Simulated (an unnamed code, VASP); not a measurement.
**Cu: VASP beside the unnamed code**

Contents of INCAR:

```
PREC = Accurate
ENCUT = 520
EDIFF = 1E-7
ISMEAR = -1
SIGMA = 0.1
LREAL = F
LASPH = T
NELM = 60
ALGO = Normal
ISIF = 2
LWAVE = F
LCHARG = F
GGA = CA
NBANDS = 12
```

File KPOINTS:

```
Automatic mesh
0
Gamma
  7 7 7
```

Contents of POSCAR:

```
Cu
1.0
    0.0000000000      1.7588202533      1.7588202533
    1.7588202533      0.0000000000      1.7588202533
    1.7588202533      1.7588202533      0.0000000000
Cu
1
Direct
    0.0000000000      0.0000000000      0.0000000000
```

Input for the unnamed code:

```yaml
crystal:
  lattice:
    - [0.0, 1.7588202533, 1.7588202533]
    - [1.7588202533, 0.0, 1.7588202533]
    - [1.7588202533, 1.7588202533, 0.0]
  atoms:
    - { symbol: Cu, position: [0.0, 0.0, 0.0] }
hamiltonian:
  xc: lda
  pseudopotentials:
    kind: paw
    paw:
      Cu: "pseudopotentials/Cu.paw"
basis:
  ecutwfc: 420
  fft_grid_basis: typed
kpoints:
  mp_grid: { grid: [7, 7, 7], shift: [0, 0, 0] }
magnetization:
  spin_polarized: false
scf:
  occupations: { method: fermi_dirac, width: 0.1 }
  lower_state_search: "off"
output:
  stress: true
  write_density: true
  write_potential: true
  elf: true
  volumetric_format: npy
```

Alike in both runs: task single point; functional LDA; k mesh 7 × 7 × 7; occupations fermi-dirac, width 0.1 eV; no spin polarisation.

```csv
,VASP,unnamed code
version,VASP 6.6.1,unnamed code
potentials or method,"VASP PAW LDA potentials, release 64 (Cu), cutoff 520 eV","plane waves (420 eV) with PAW, scalar-relativistic"
valence electrons in the cell,11,19
```

The unnamed code gave:

| Quantity | Value |
| --- | --- |
| pressure (GPa) | -0.1 |

Task: Estimate VASP's values.

Result: Pressure (GPa): 0.8.

LDA's correlation is that of Perdew and Zunger in VASP and of Perdew and Wang (1992) in the unnamed code. VASP's potentials hold 11 valence electrons a cell and the unnamed code's 19, so a difference there can come from the potentials and not from the codes.

The k mesh is coarse, so the values compare programs but aren't converged.

Time and hardware:

|  | VASP | unnamed code |
| --- | --- | --- |
| wall time | not given | 0.63 s |
| run on | 1 core | 2 threads |
| processor | AMD EPYC 7R13 (Zen 3) | Arm Neoverse N1 |
| launch command | `mpirun -np 1 vasp_std > vasp.out` | `dft run input.yaml --threads 2 --pin off --max-ram 5120MiB --backend cpu --events-out ev --progress --plain --runs-dir out` |

Each run was timed once on a shared host, so it is rough. A time includes anything else that the run computed. The unnamed code was a development build.
